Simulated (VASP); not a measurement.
Wanted: the native input for a VASP 6.6.1 run.

* Task: single point
* Functional: r2SCAN
* Potentials or basis: VASP PAW PBE potentials, release 64 (Si)
* Cutoff: 550 eV
* k mesh: 16 × 16 × 14
* Occupations: gaussian, width 0.05 eV
* Spin: no spin polarisation
* Dipole correction: no
* Further INCAR settings: ALGO = Normal; EDIFF = 1e-06; NBANDS = 8

Si:

```
CELL_PARAMETERS angstrom
2.60281 0.00000 0.00000
-1.30140 2.25410 0.00000
0.00000 0.00000 2.23678
ATOMIC_POSITIONS crystal
Si 0.00000 0.00000 0.00000
```

This isn't the form of Si at room conditions, which is diamond.

These files were run (other wordings do the same):

POSCAR

```
Si
1.0
    2.6028100000      0.0000000000      0.0000000000
   -1.3014050000      2.2540993800      0.0000000000
    0.0000000000      0.0000000000      2.2367800924
Si
1
Direct
    0.0000000000      0.0000000000      0.0000000000
```

INCAR.step1

```
SYSTEM = Si
PREC = Accurate
ENCUT = 550
ISMEAR = 0
SIGMA = 0.05
LREAL = .False.
LASPH = .True.
NELM = 120
NBANDS = 8
GGA = PE
ALGO = Normal
EDIFF = 1E-5
LWAVE = .True.
LCHARG = .False.
GGA_COMPAT = .False.
```

INCAR.step2

```
SYSTEM = Si
PREC = Accurate
ENCUT = 550
EDIFF = 1E-6
ISMEAR = 0
SIGMA = 0.05
LREAL = .False.
LASPH = .True.
NELM = 120
ALGO = Normal
ISIF = 2
LWAVE = .False.
LCHARG = .False.
METAGGA = R2SCAN
LMIXTAU = .True.
NBANDS = 8
ISTART = 1
GGA_COMPAT = .False.
```

KPOINTS

```
regular mesh
0
Gamma
  16 16 14
  0 0 0
```

Potentials or basis: VASP PAW PBE potentials, release 64 (Si).

The run is started by

```console
$ cat potpaw_PBE.64/Si/POTCAR > POTCAR
$ cp INCAR.step1 INCAR
$ mpirun -np 1 vasp_std > vasp.out
$ cp INCAR.step2 INCAR
$ mpirun -np 1 vasp_std > vasp.out
```

It gave:

```yaml
Pressure: 23.2 GPa
Band_gap_on_the_k_mesh: zero (bands 2 and 3 overlap by 13.71 eV)
```

Caveat: the stress differs along the axes, from 8 to 53 GPa; the PAW data sets were made with another functional, which shifts forces and pressure a little.

Wall time 72 s on 1 thread of Intel Xeon 8481C, on a shared host, peak memory 0.13 GiB.
